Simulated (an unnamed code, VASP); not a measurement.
## Two plane-wave programs on CaB6

```
Ca B
1.0
     4.14500    0.00000    0.00000
     0.00000    4.14500    0.00000
     0.00000    0.00000    4.14500
Ca B
1 6
Direct
  0.50000 0.50000 0.50000
  0.00000 0.00000 0.29300
  0.00000 0.00000 0.70700
  0.29300 0.00000 0.00000
  0.70700 0.00000 0.00000
  0.00000 0.29300 0.00000
  0.00000 0.70700 0.00000
```

Alike in both runs: task single point; functional PBE; k mesh 6 × 6 × 6; no spin polarisation.

```csv
,VASP,unnamed code
version,VASP 6.6.1,unnamed code
potentials or method,"VASP PAW PBE potentials, release 64 (Ca_sv, B)","PAW, plane waves, scalar-relativistic"
plane-wave cutoff (eV),500,420
occupations,"gaussian, width 0.01 eV",fixed
valence electrons in the cell,28,28
```

The unnamed code gave:

* pressure (GPa): 2.2
* rms of the force components (eV/Å): 0.731

Task: Which values does VASP return?

Result: Pressure (GPa): 2.4; rms of the force components (eV/Å): 0.746.

Atom by atom the forces differ by 0.016 eV/Å (rms over components).

Cost of the runs:

|  | VASP | unnamed code |
| --- | --- | --- |
| wall time | not given | 0.8 s |
| run on | 1 core | 2 threads |
| processor | Intel Xeon 8481C | Arm Neoverse V2 |
| launch command | `mpirun -np 1 vasp_std > vasp.out` | `dft run input.yaml --threads 2 --pin off --max-ram 5120MiB --backend cpu --events-out ev --progress --plain --runs-dir out` |

Each run was timed once on a shared host, so it is rough. A time includes anything else that the run computed. The unnamed code was a development build.
